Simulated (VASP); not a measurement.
Wanted: the native input for a VASP 6.6.1 run.

```yaml
Task: single point
Functional: PBE
Dispersion: D3(BJ)
Potentials_or_basis: VASP PAW PBE potentials, release 64 (Cl, H_h)
Cutoff: 1000 eV
k_mesh: 3 × 3 × 1
Occupations: gaussian, width 0.05 eV
Spin: no spin polarisation
Dipole_correction: yes
Further_INCAR_settings: ALGO = Normal; EDIFF = 1e-06; NBANDS = 11; NELMDL = -8
```

The structure of ClH lies in POSCAR:

```
HCl
1.0
    5.9085268479      0.0000000000      0.0000000000
    0.0000000000      6.5169368653      0.0000000000
    0.0000000000      0.0000000000     25.2883098196
Cl H
1 1
Direct
    0.2131859553      0.3305369755      0.6536848426
    0.3320728037      0.2805634343      0.6945182287
```

The input as run:

INCAR

```
  PREC = Accurate
  ENCUT = 1000
  EDIFF = 1E-6
  ISMEAR = 0
  SIGMA = 0.05
  LREAL = F
  LASPH = T
  NELM = 120
  ALGO = Normal
  ISIF = 2
  LWAVE = F
  LCHARG = F
  LDIPOL = T
  IDIPOL = 3
  DIPOL = 0.5 0.5 0.674
  GGA = PE
  IVDW = 12
  NBANDS = 11
  GGA_COMPAT = F
  NELMDL = -8
```

KPOINTS

```
regular mesh
0
Gamma
  3 3 1
```

Potentials or basis: VASP PAW PBE potentials, release 64 (Cl, H_h).

Run with:

```sh
$ cat potpaw_PBE.64/Cl/POTCAR potpaw_PBE.64/H_h/POTCAR > POTCAR
$ mpirun -np 1 vasp_std > vasp.out
```

Results of the run:

```yaml
Largest_force: 0.198 eV/Å
Gap_between_the_frontier_levels: 6.43 eV
Dispersion_energy_per_atom: -0.006 eV
```

It took 9.5 min on 1 thread of Intel(R) Xeon(R) Platinum 8488C (Sapphire Rapids), with other jobs on the host, peak memory 1.9 GiB.
